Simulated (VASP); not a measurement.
C5N, 6 atoms in the cell. Symmetry: F-43m, No. 216, cubic system. Conventional cell: a = 6.531 Å, b = 6.531 Å, c = 6.531 Å, α = 90.00°, β = 90.00°, γ = 90.00°. Within 3.6 Å of C (site symmetry -43m) lie 12 C at 2.71 Å and 4 N at 2.83 Å. C (site symmetry 3m) has 9 C at 2.29 to 2.71 Å and 3 N at 2.71 Å within 3.0 Å. N (site symmetry -43m) has 16 C at 2.71 to 2.83 Å within 3.6 Å. The cell was generated, and may not be a known phase.

```yaml
Program: VASP 6.6.1
Task: single point
Functional: PBE
Potentials_or_basis: VASP PAW PBE potentials, release 64 (C, N)
Cutoff: 600 eV
k_mesh: 4 × 4 × 4
Occupations: gaussian, width 0.1 eV
Spin: no spin polarisation
Dipole_correction: no
Further_INCAR_settings: ALGO = Normal; EDIFF = 1e-06; NBANDS = 22
```

Potentials or basis: VASP PAW PBE potentials, release 64 (C, N).

Run with:

```bash
$ cat potpaw_PBE.64/C/POTCAR potpaw_PBE.64/N/POTCAR > POTCAR
$ mpirun -np 1 vasp_std > vasp.out
```

Hardware: 1 thread of Intel Xeon 8481C (shared host).

How long does it take, and how much memory?

It took 23 s on 1 thread of Intel Xeon 8481C, on a shared host, peak memory 0.22 GiB. Counts: scf iterations 16, k points 8.
